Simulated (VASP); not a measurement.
Wanted: the native input for a VASP 6.6.1 run.

- Task: single point
- Functional: RPBE
- Potentials or basis: VASP PAW PBE potentials, release 64 (Cu_sv_GW, O_h)
- Cutoff: 1340 eV
- k mesh: 10 × 10 × 5
- Occupations: fermi-dirac, width 0.05 eV
- Spin: no spin polarisation
- Dipole correction: no
- Further INCAR settings: ALGO = Normal; EDIFF = 1e-06; NBANDS = 33

The structure of CuO lies in POSCAR:

```
CuO
1.0
    2.2967865698     -1.6784228387      0.0000000000
    2.2967865698      1.6784228387      0.0000000000
   -0.8429870921      0.0000000000      4.9561536082
Cu O
2 2
Direct
    0.4968000000      0.0032000000      0.5000000000
    0.0032000000      0.4968000000      0.0000000000
    0.4056000000      0.5714000000      0.7537000000
    0.5714000000      0.4056000000      0.2537000000
```

These files were run (other wordings do the same):

INCAR

```
SYSTEM = CuO
PREC = Accurate
ENCUT = 1340
EDIFF = 1E-6
ISMEAR = -1
SIGMA = 0.05
LREAL = .FALSE.
LASPH = .TRUE.
NELM = 120
ALGO = Normal
ISIF = 2
LWAVE = .FALSE.
LCHARG = .TRUE.
GGA = RP
LELF = .TRUE.
LVHAR = .TRUE.
NBANDS = 33
GGA_COMPAT = .FALSE.
```

KPOINTS

```
Automatic mesh
0
G
  10 10 5
  0 0 0
```

Potentials or basis: VASP PAW PBE potentials, release 64 (Cu_sv_GW, O_h).

The run is started by

```bash
$ cat potpaw_PBE.64/Cu_sv_GW/POTCAR potpaw_PBE.64/O_h/POTCAR > POTCAR
$ mpirun -np 1 vasp_std > vasp.out
```

It gave:

```
Pressure               : 24.7 GPa
Largest force          : 0.986 eV/Å
Band gap on the k mesh : zero (bands 25 and 26 overlap by 0.59 eV)
```

Caveat: the stress differs along the axes, from 22 to 27 GPa; the PAW data sets were made with another functional, which shifts forces and pressure a little; semilocal functionals often make such compounds metallic where correlation or magnetic order opens a gap, which also shifts bond lengths.

Run time: 9.3 min on 1 thread of Intel(R) Xeon(R) Platinum 8488C (Sapphire Rapids), with other jobs on the host, peak memory 0.79 GiB.
